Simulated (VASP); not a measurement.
Runs of VASP 6.6.1 on Ti. The structure is that of space group Fm-3m (No. 225), or close to it. The cells are those of the table. This isn't the form of Ti at room conditions, which is hcp.

| cell | k mesh | gap on the mesh (eV) | pressure (GPa) | moment (μB) |
| --- | --- | --- | --- | --- |
| a = 2.907 Å, angles 60.0°, 1 atom | 22 × 22 × 22 | none | -0.2 | 0.00 |
| a = 2.828 Å, angles 60.0°, 1 atom | 15 × 15 × 15 | none | 10.1 | 0.00 |
| a = 2.868 Å, angles 60.0°, 1 atom | 15 × 15 × 15 | none | (a) | 0.00 |
| a = 2.907 Å, angles 60.0°, 1 atom | 13 × 13 × 13 | none | -0.3 | 0.00 |

Alike in all rows: task single point; level PBE; potentials or basis VASP PAW PBE potentials, release 64 (Ti_sv); spin collinear; cutoff (eV) 520; smearing fermi-dirac 0.05 eV.

Question: Estimate the missing entries.

Answer: (a) 4.5.

Caveats: the cell stands under pressure (at least some runs).

A gap of «none» marks levels without a gap at the run's occupations.

Cost: 4 timed runs behind this (PBE single point) took 59 s to 2.2 min of wall time each, on one MPI rank of Intel Xeon Platinum 8259CL (Skylake/Cascade Lake). Launch command: `mpirun -np 1 vasp_std > vasp.out`. The hosts were shared, so the times are rough.
